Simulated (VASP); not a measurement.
# SnTe (Fm-3m) in VASP: single point with LDA

Aim: the single point of SnTe with LDA.

All numbers are computed with VASP 6.6.1; they aren't measurements. Logs are shortened: lines on timing, memory, paths and dates and some standing lists are left out, and cuts for length are marked.

**1. The cell of the first run**

Symmetry: Fm-3m, No. 225, cubic system. Conventional cell: a = 6.313 Å, b = 6.313 Å, c = 6.313 Å, α = 90.00°, β = 90.00°, γ = 90.00°. Sn (site symmetry m-3m) has 6 Te at 3.16 Å within 4.2 Å. Te (site symmetry m-3m) has 6 Sn at 3.16 Å within 4.2 Å.

**2. Single point, LDA**

INCAR reads:

```
PREC = Accurate ; ENCUT = 500
EDIFF = 1E-6 ; ISMEAR = -1
SIGMA = 0.08 ; LREAL = False
LASPH = True ; NELM = 120
ALGO = Normal ; ISIF = 2
LWAVE = False ; LCHARG = True
LELF = True ; LVHAR = True
NBANDS = 17 ; GGA_COMPAT = False
```

KPOINTS reads:

```
regular mesh
0
Gamma
  11 11 11
```

POSCAR reads:

```
SnTe
1.0
    0.0000000000      3.1565000000      3.1565000000
    3.1565000000      0.0000000000      3.1565000000
    3.1565000000      3.1565000000      0.0000000000
Sn Te
1 1
Direct
    0.0000000000      0.0000000000      0.0000000000
    0.5000000000      0.5000000000      0.5000000000
```

Potentials or basis: VASP PAW LDA potentials, release 64 (Sn_d, Te).

Run with:

```sh
cat potpaw_LDA.64/Sn_d/POTCAR potpaw_LDA.64/Te/POTCAR > POTCAR
mpirun -np 1 vasp_std > vasp.out
```

OUTCAR:

```text
PREC = Accurate
   ENCUT = 500
   EDIFF = 1E-6
   ISMEAR = -1
   LREAL = False
   LASPH = True
   NELM = 120
   ISIF = 2

 ion  position               nearest neighbor table
   1  0.000  0.000  0.000-   2 3.16   2 3.16   2 3.16   2 3.16   2 3.16   2 3.16
   2  0.500  0.500  0.500-   1 3.16   1 3.16   1 3.16   1 3.16   1 3.16   1 3.16

  LATTYP: Found a face centered cubic cell.
 ALAT       =     6.3130000000

  Lattice vectors:

 A1 = (   0.0000000000,   3.1565000000,   3.1565000000)
 A2 = (   3.1565000000,   0.0000000000,   3.1565000000)
 A3 = (   3.1565000000,   3.1565000000,   0.0000000000)

Analysis of symmetry for initial positions (statically):
=====================================================================
 Subroutine PRICEL returns:
 Original cell was already a primitive cell.

 Routine SETGRP: Setting up the symmetry group for a
 face centered cubic supercell.

 Subroutine GETGRP returns: Found 48 space group operations
 (whereof 48 operations were pure point group operations)
 out of a pool of 48 trial point group operations.

The static configuration has the point symmetry O_h .

Analysis of symmetry for dynamics (positions and initial velocities):
=====================================================================
 Subroutine PRICEL returns:
 Original cell was already a primitive cell.

 Routine SETGRP: Setting up the symmetry group for a
 face centered cubic supercell.

 Subroutine GETGRP returns: Found 48 space group operations
 (whereof 48 operations were pure point group operations)
 out of a pool of 48 trial point group operations.

The dynamic configuration has the point symmetry O_h .

 Subroutine INISYM returns: Found 48 space group operations
 (whereof 48 operations are pure point group operations),
 and found     1 'primitive' translations

----------------------------------------------------------------------------------------

                                     Primitive cell

  volume of cell :      62.8995

  direct lattice vectors                    reciprocal lattice vectors
     0.000000000  3.156500000  3.156500000    -0.158403295  0.158403295  0.158403295
     3.156500000  0.000000000  3.156500000     0.158403295 -0.158403295  0.158403295
     3.156500000  3.156500000  0.000000000     0.158403295  0.158403295 -0.158403295

  length of vectors
     4.463965110  4.463965110  4.463965110     0.274362555  0.274362555  0.274362555

  position of ions in fractional coordinates (direct lattice)
     0.000000000  0.000000000  0.000000000
     0.500000000  0.500000000  0.500000000

  ion indices of the primitive-cell ions
   primitive index   ion index
                 1           1
                 2           2

----------------------------------------------------------------------------------------

 KPOINTS: regular mesh

Automatic generation of k-mesh.
 Grid dimensions read from file:
 generate k-points for:   11   11   11

 Generating k-lattice:

  Cartesian coordinates                     Fractional coordinates (reciprocal lattice)
    -0.014400300  0.014400300  0.014400300     0.090909091  0.000000000  0.000000000
     0.014400300 -0.014400300  0.014400300     0.000000000  0.090909091  0.000000000
     0.014400300  0.014400300 -0.014400300     0.000000000  0.000000000  0.090909091

  Length of vectors
     0.024942050  0.024942050  0.024942050

  Shift w.r.t. Gamma in fractional coordinates (k-lattice)
     0.000000000  0.000000000  0.000000000

 Subroutine IBZKPT returns following result:
 ===========================================

 Found     56 irreducible k-points:

 Following reciprocal coordinates:
            Coordinates               Weight
  0.000000  0.000000  0.000000      1.000000
  0.090909  0.000000  0.000000      8.000000
  0.181818  0.000000  0.000000      8.000000
  0.272727  0.000000  0.000000      8.000000
  0.363636  0.000000  0.000000      8.000000
  0.454545  0.000000  0.000000      8.000000
[... 16 lines left out ...]
 -0.272727  0.181818  0.000000     24.000000
 -0.181818  0.181818  0.000000     12.000000
 [... further k-points ...]
   k-points           NKPTS =     56   k-points in BZ     NKDIM =     56   number of bands    NBANDS=     17
   number of dos      NEDOS =    301   number of ions     NIONS =      2
   total plane-waves  NPLWV =  46656
   dimension x,y,z NGX =    36 NGY =   36 NGZ =   36
   dimension x,y,z NGXF=    72 NGYF=   72 NGZF=   72
   ions per type =               1   1
   NGX,Y,Z   is equivalent  to a cutoff of  13.41, 13.41, 13.41 a.u.
   NGXF,Y,Z  is equivalent  to a cutoff of  26.81, 26.81, 26.81 a.u.
 SYSTEM =  unknown system
   PREC   = accura    normal or accurate (medium, high low for compatibility)
   ISTART =      0    job   : 0-new  1-cont  2-samecut
   ICHARG =      2    charge: 1-file 2-atom 10-const
   ISPIN  =      1    spin polarized calculation?
   LNONCOLLINEAR =      F non collinear calculations
   LSORBIT =      F    spin-orbit coupling
   LASPH  =      T    aspherical Exc in radial PAW
   ENCUT  =  500.0 eV  36.75 Ry    6.06 a.u.   8.14  8.14  8.14*2*pi/ulx,y,z
   NELM   =    120;   NELMIN=  2; NELMDL= -5     # of ELM steps
   EDIFF  = 0.1E-05   stopping-criterion for ELM
   LREAL  =      F    real-space projection
[... 7 lines left out ...]
   TEBEG  =    0.0;   TEEND  =   0.0 temperature during run
   PSTRESS=    0.0 pullay stress
   NELECT =      20.0000    total number of electrons
   NUPDOWN=      -1.0000    fix difference up-down
   EMIN   =  10.00;   EMAX   =-10.00  energy-range for DOS
   EFERMI =   0.00;   METHOD = LEGACY
   ISMEAR =    -1;   SIGMA  =   0.08  broadening in eV -4-tet -1-fermi 0-gaus
   EFERMI_NEDOS =   21; number of points for ismear=-14 and -15
   IALGO  =     38    algorithm
   IMIX   =      4    mixing-type and parameters
     AMIX     =   0.40;   BMIX     =  1.00
     AMIX_MAG =   1.60;   BMIX_MAG =  1.00
  volume/ion in A,a.u.               =      31.45       212.23
  Fermi-wavevector in a.u.,A,eV,Ry     =   1.117384  2.111549 16.987507  1.248547
  Thomas-Fermi vector in A             =   2.254006
   LORBIT       =      0    0 simple, 1 ext, 2 COOP (PROOUT), +10 PAW based schemes
   GGA     = CA    functional components
   LHFCALC =     F    Hartree Fock is set to
   AEXX    =    0.0000 exact exchange contribution
   IVDW    =     0    specifies the selected vdW correction
   LEPSILON=     F    determine dielectric tensor
   LRPA    =     F    only Hartree local field effects (RPA)
 non-spin polarized calculation
  energy-cutoff  :      500.00
  volume of cell :       62.90
 maximum number of plane-waves:      1639
 NGX is ok and might be reduce to    36

 number of electron      19.9999999 magnetization

 Free energy of the ion-electron system (eV)
  ---------------------------------------------------
  ext. energy  EPLUGINS =         0.00000000
  ---------------------------------------------------
  free energy    TOTEN  =        -8.82189524 eV

  energy without entropy =       -8.82018297  energy(sigma->0) =       -8.82103911

 E-fermi :   6.6461     XC(G=0):  -9.7157

 val. band max:        6.4719020477   @ k =   0.4545   0.0000   0.0000
 cond. band min:       6.8958919501   @ k =   0.4545   0.0000   0.0000
 fundamental gap:      0.4239899024
 Fermi energy:         6.6460778406

 k-point     1 :       0.0000    0.0000    0.0000
  band No.  band energies     occupation
      1     -15.1184      2.00000
      2     -15.1184      2.00000
      3     -15.1096      2.00000
      4     -15.1096      2.00000
      5     -15.1096      2.00000
      6      -6.1096      2.00000
[... 9 lines left out ...]
     16      11.4543      0.00000
     17      13.4507      0.00000

 k-point     2 :       0.0909    0.0000    0.0000
  band No.  band energies     occupation
      1     -15.1187      2.00000
      2     -15.1187      2.00000
      3     -15.1094      2.00000
      4     -15.1091      2.00000
      5     -15.1091      2.00000
      6      -6.0402      2.00000
[... 9 lines left out ...]
     16      11.6260      0.00000
     17      14.0648      0.00000

 k-point     3 :       0.1818    0.0000    0.0000
  band No.  band energies     occupation
      1     -15.1196      2.00000
      2     -15.1196      2.00000
      3     -15.1091      2.00000
      4     -15.1078      2.00000
      5     -15.1078      2.00000
      6      -5.8382      2.00000
[... 9 lines left out ...]
     16      12.1068      0.00000
     17      15.3157      0.00000

 k-point     4 :       0.2727    0.0000    0.0000
  band No.  band energies     occupation
      1     -15.1210      2.00000
      2     -15.1210      2.00000
      3     -15.1087      2.00000
      4     -15.1059      2.00000
      5     -15.1059      2.00000
      6      -5.5267      2.00000
[... 9 lines left out ...]
     16      12.8669      0.00000
     17      16.8521      0.00000

 k-point     5 :       0.3636    0.0000    0.0000
  band No.  band energies     occupation
      1     -15.1224      2.00000
      2     -15.1224      2.00000
      3     -15.1083      2.00000
      4     -15.1041      2.00000
      5     -15.1041      2.00000
      6      -5.1639      2.00000
[... 9 lines left out ...]
     16      13.8758      0.00000
     17      16.9915      0.00000

 k-point     6 :       0.4545    0.0000    0.0000
  band No.  band energies     occupation
      1     -15.1232      2.00000
      2     -15.1232      2.00000
      3     -15.1080      2.00000
      4     -15.1029      2.00000
      5     -15.1029      2.00000
      6      -4.8851      2.00000
[... 9 lines left out ...]
     16      15.0716      0.00000
     17      15.7484      0.00000
[... 281 lines left out ...]
 k-point    21 :      -0.4545    0.1818    0.0000
  band No.  band energies     occupation
      1     -15.1262      2.00000
      2     -15.1210      2.00000
      3     -15.1073      2.00000
      4     -15.1037      2.00000
      5     -15.1020      2.00000
      6      -4.7141      2.00000
[... 9 lines left out ...]
     16      14.9918      0.00000
     17      16.7053      0.00000

 k-point    22 :      -0.3636    0.1818    0.0000
  band No.  band energies     occupation
      1     -15.1247      2.00000
      2     -15.1220      2.00000
      3     -15.1067      2.00000
      4     -15.1040      2.00000
      5     -15.1030      2.00000
      6      -4.8074      2.00000
[... 9 lines left out ...]
     16      14.0032      0.00000
     17      16.8370      0.00000

 k-point    23 :      -0.2727    0.1818    0.0000
  band No.  band energies     occupation
      1     -15.1226      2.00000
      2     -15.1223      2.00000
      3     -15.1074      2.00000
      4     -15.1046      2.00000
      5     -15.1042      2.00000
      6      -5.0989      2.00000
[... 9 lines left out ...]
     16      15.2168      0.00000
     17      15.8792      0.00000

 k-point    24 :      -0.1818    0.1818    0.0000
  band No.  band energies     occupation
      1     -15.1220      2.00000
      2     -15.1207      2.00000
      3     -15.1084      2.00000
      4     -15.1063      2.00000
      5     -15.1049      2.00000
      6      -5.4259      2.00000
[... 9 lines left out ...]
     16      14.5188      0.00000
     17      14.6734      0.00000

 [... further k-points ...]

------------------------ aborting loop because EDIFF is reached ----------------------------------------

  FORCE on cell =-STRESS in cart. coord.  units (eV):
  Direction    XX          YY          ZZ          XY          YZ          ZX
  --------------------------------------------------------------------------------------
  -------------------------------------------------------------------------------------
  Total       -0.6639168     -0.6639168     -0.6639168      0.0000000      0.0000000      0.0000000
  in kB      -16.9112939    -16.9112939    -16.9112939      0.0000000      0.0000000      0.0000000
  external PRESSURE =     -16.9112939 kB  Pullay stress =       0.0000000 kB

 VOLUME and BASIS-vectors are now :
 -----------------------------------------------------------------------------
  energy-cutoff  :      500.00
  volume of cell :       62.90
      direct lattice vectors                 reciprocal lattice vectors
     0.000000000  3.156500000  3.156500000    -0.158403295  0.158403295  0.158403295
     3.156500000  0.000000000  3.156500000     0.158403295 -0.158403295  0.158403295
     3.156500000  3.156500000  0.000000000     0.158403295  0.158403295 -0.158403295

 POSITION                                       TOTAL-FORCE (eV/Angst)
 -----------------------------------------------------------------------------------
      0.00000      0.00000      0.00000         0.000000      0.000000      0.000000
      3.15650      3.15650      3.15650         0.000000      0.000000     -0.000000
 -----------------------------------------------------------------------------------
    total drift:                               -0.000000      0.000000      0.000000

  FREE ENERGIE OF THE ION-ELECTRON SYSTEM (eV)
  ---------------------------------------------------
  free  energy   TOTEN  =        -8.8218952418 eV

  energy  without entropy=       -8.8201829738  energy(sigma->0) =       -8.82103911
```

Run time: 51 s. Hardware: 1 thread of Intel Xeon 8481C, shared host; peak memory 0.2 GiB.

What came out:

```
Free energy : -8.8219 eV
Pressure    : -1.7 GPa
```

Caveat: this odd mesh misses L, so gap, dielectric constants and Born charges aren't listed; spin-orbit coupling is left out, which moves the levels of the heavy elements.
